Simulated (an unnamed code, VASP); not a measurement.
## One calculation of Ti3Ge2, two programs

The input INCAR:

```
ALGO = Normal ; EDIFF = 1E-6
ENCUT = 500 ; GGA = PE
GGA_COMPAT = F ; ISIF = 2
ISMEAR = -1 ; LASPH = T
LCHARG = F ; LREAL = F
LWAVE = F ; NBANDS = 40
NELM = 120 ; PREC = Accurate
SIGMA = 0.1
```

KPOINTS

```
k-points
0
Gamma
  12 12 8
```

Contents of POSCAR:

```
Ti3Ge2
1.0
    4.4445716543      0.0000000000      0.0000000000
   -2.2222858272      3.8491119616      0.0000000000
    0.0000000000      0.0000000000      5.2709081709
Ti Ge
3 2
Direct
    0.0000000000      0.0000000000      0.0000000000
    0.3333333333      0.6666666667      0.2738512171
    0.6666666667      0.3333333333      0.7261487829
    0.3333333333      0.6666666667      0.7677478497
    0.6666666667      0.3333333333      0.2322521503
```

Input for the unnamed code:

```yaml
crystal:
  lattice:
    - [4.4445716543, 0.0, 0.0]
    - [-2.2222858272, 3.8491119616, 0.0]
    - [0.0, 0.0, 5.2709081709]
  atoms:
    - { symbol: Ti, position: [0.0, 0.0, 0.0] }
    - { symbol: Ti, position: [0.3333333333, 0.6666666667, 0.2738512171] }
    - { symbol: Ti, position: [0.6666666667, 0.3333333333, 0.7261487829] }
    - { symbol: Ge, position: [0.3333333333, 0.6666666667, 0.7677478497] }
    - { symbol: Ge, position: [0.6666666667, 0.3333333333, 0.2322521503] }
basis:
  ecutwfc: 420
  xc_grid: 3
kpoints:
  mp_grid: { grid: [12, 12, 8] }
hamiltonian:
  xc: pbe
scf:
  occupations: { method: fermi_dirac, width: 0.15 }
output:
  forces: true
  eigenvalues: true
  stress: true
```

Alike in both runs: task single point; functional PBE; k mesh 12 × 12 × 8; no spin polarisation.

|  | VASP | unnamed code |
| --- | --- | --- |
| version | VASP 6.6.1 | unnamed code |
| potentials or method | VASP PAW PBE potentials, release 64 (Ti_sv, Ge_d) | scalar-relativistic, plane waves, PAW |
| plane-wave cutoff (eV) | 500 | 420 |
| occupations | fermi-dirac, width 0.1 eV | fermi-dirac, width 0.15 eV |
| valence electrons in the cell | 64 | 64 |

The unnamed code gave:

* gap on the k mesh at the Fermi level (eV): none
* pressure (GPa): 0.3
* traceless stress, the component that is largest in VASP (GPa): -0.11
* rms of the force components (eV/Å): 0.005

Q: Which values does VASP return?

A: gap on the k mesh at the Fermi level (eV): none; pressure (GPa): 0.1; traceless stress, the component that is largest in VASP (GPa): -0.08; rms of the force components (eV/Å): 0.002.

Atom by atom the forces differ by 0.006 eV/Å (rms over components). A gap of «none» marks a metal or a gap that the smearing closes.

Run times:

|  | unnamed code | VASP |
| --- | --- | --- |
| wall time | 44 s | not given |
| run on | 1 thread | 1 core |
| processor | AMD EPYC (Zen 3) | Intel Xeon |
| launch command | `dft run input.yaml --threads 1 --pin off --max-ram 2560MiB --backend cpu --events-out ev --progress --plain --runs-dir out` | `mpirun -np 1 vasp_std > vasp.out` |

Each run was timed once on a shared host, so it is rough. A run may also have computed things that aren't shown. The unnamed code was a development build. These times show the scale of the cost.
